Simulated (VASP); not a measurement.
Here is a VASP 6.6.1 calculation.

The input INCAR:

```
SYSTEM = CuRu
PREC     = Accurate       ! precision mode
ENCUT    = 600            ! plane-wave cutoff, eV
EDIFF    = 1E-6           ! SCF threshold, eV
ISMEAR   = 0              ! smearing method
SIGMA    = 0.1            ! smearing width, eV
LREAL    = .FALSE.        ! projectors in reciprocal space
LASPH    = .TRUE.         ! aspherical terms in the spheres
NELM     = 120            ! most SCF steps
ALGO     = Normal         ! electronic algorithm
ISIF     = 2              ! what is computed and relaxed
LWAVE    = .FALSE.        ! write WAVECAR
LCHARG   = .FALSE.        ! write CHGCAR
GGA      = PE             ! functional
NBANDS   = 20             ! bands
GGA_COMPAT= .FALSE.
```

Contents of KPOINTS:

```
Automatic mesh
0
G
  6 6 6
  0 0 0
```

The input POSCAR:

```
CuRu
1.0
    0.0000000000      2.3417286600      2.3417286600
    2.3417286600      0.0000000000      2.3417286600
    2.3417286600      2.3417286600      0.0000000000
Cu Ru
1 1
Direct
    0.5000000000      0.5000000000      0.5000000000
    0.0000000000      0.0000000000      0.0000000000
```

Potentials or basis: VASP PAW PBE potentials, release 64 (Cu, Ru_pv).

Launch:

```sh
$ cat potpaw_PBE.64/Cu/POTCAR potpaw_PBE.64/Ru_pv/POTCAR > POTCAR
$ mpirun -np 1 vasp_std > vasp.out
```

Q: What does it give for the pressure?

A: 31.8 GPa.

Q: What does it give for the band gap on the k mesh?

A: Zero (an odd number of electrons rules out a gap without spin polarisation).

Caveat: the k points lie up to 0.39 Å⁻¹ apart, too coarse for converged energies and pressures of a metal; an empty level that is flat over the whole mesh can mark a ghost state of the potentials, or a narrow d or f band.

Time and hardware: the PBE single point behind this (2 atoms in its input) took 14 s of wall time on one MPI rank of Intel Xeon 8481C. The machine was shared with other jobs, which can slow a run.
